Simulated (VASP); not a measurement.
Input of a VASP 6.6.1 run:

The input INCAR:

```
PREC = Accurate
ENCUT = 520
EDIFF = 1E-6
ISMEAR = -1
SIGMA = 0.1
LREAL = False
LASPH = True
NELM = 60
ALGO = Normal
ISIF = 2
LWAVE = False
LCHARG = False
NBANDS = 10
```

File KPOINTS:

```
Automatic mesh
0
Gamma
  16 16 16
```

File POSCAR:

```
Co
1.0
    2.2825835769      0.0000000000      0.0000000000
    0.0000000000      2.2825835769      0.0000000000
    0.0000000000      0.0000000000      2.2825835769
Co
1
Direct
    0.0000000000      0.0000000000      0.0000000000
```

Potentials or basis: VASP PAW LDA potentials, release 64 (Co).

Run with:

```bash
$ cat potpaw_LDA.64/Co/POTCAR > POTCAR
$ mpirun -np 1 vasp_std > vasp.out
```

**Question.** Predict the pressure.

**Answer.** -15.2 GPa.

**Question.** Predict the band gap on the k mesh.

**Answer.** Zero (an odd number of electrons rules out a gap without spin polarisation).

Caveat: the cell stands under tension; the run has no spin polarisation. Spin polarisation is off, so any magnetic state and its effect on volume and gap are missing.

The LDA single point behind this took 24 s (wall time) on one MPI rank of Intel Xeon 8259CL. The host was shared, so the time is rough.
